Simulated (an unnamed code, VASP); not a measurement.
## Two plane-wave programs on La2Re

```xyz
3
Lattice="2.0907 1.2071 7.1991 -2.0907 1.2071 7.1991 0.0000 -2.4141 7.1991" Properties=species:S:1:pos:R:3 pbc="T T T"
La    0.0000    0.0000    2.0428
La    0.0000    0.0000   19.5546
Re    0.0000    0.0000   10.7987
```

Alike in both runs: functional PBE; k mesh 6 × 6 × 6; occupations gaussian, width 0.1 eV; no spin polarisation.

The unnamed code relaxed the structure, and its values are those at the end. VASP's run is a single point on that final structure, the one shown.

|  | VASP | unnamed code |
| --- | --- | --- |
| version | VASP 6.6.1 | unnamed code |
| potentials or method | VASP PAW PBE potentials, release 64 (La, Re) | scalar-relativistic, plane waves, PAW |
| plane-wave cutoff (eV) | 520 | 420 |
| valence electrons in the cell | 29 | 37 |

```csv
,VASP,unnamed code,unnamed code less VASP
gap on the k mesh at the Fermi level (eV),none,none,-
pressure (GPa),0.2,0.1,-0.12
rms of the force components (eV/Å),0.017,0.001,-0.0161
```

A gap of «none» marks a metal or a gap that the smearing closes. With one functional, cell and mesh, what is left measures potentials, basis and numerics. VASP's potentials hold 29 valence electrons a cell and the unnamed code's 37, so a difference there can come from the potentials and not from the codes.

Neither program's run includes spin-orbit coupling.

Run times:

|  | unnamed code | VASP |
| --- | --- | --- |
| wall time | 99 s | not given |
| run on | 1 thread | 1 core |
| processor | Intel Xeon at 2.7 GHz | Intel Xeon 6975P-C (Granite Rapids) |
| launch command | `dft run input.yaml --threads 1 --pin off --max-ram 2560MiB --backend cpu --events-out ev --progress --plain --runs-dir out` | `mpirun -np 1 vasp_std > vasp.out` |

Each run was timed once on a shared host, so it is rough. The unnamed code's time covers its whole relaxation, of 19 steps. The unnamed code was a development build.
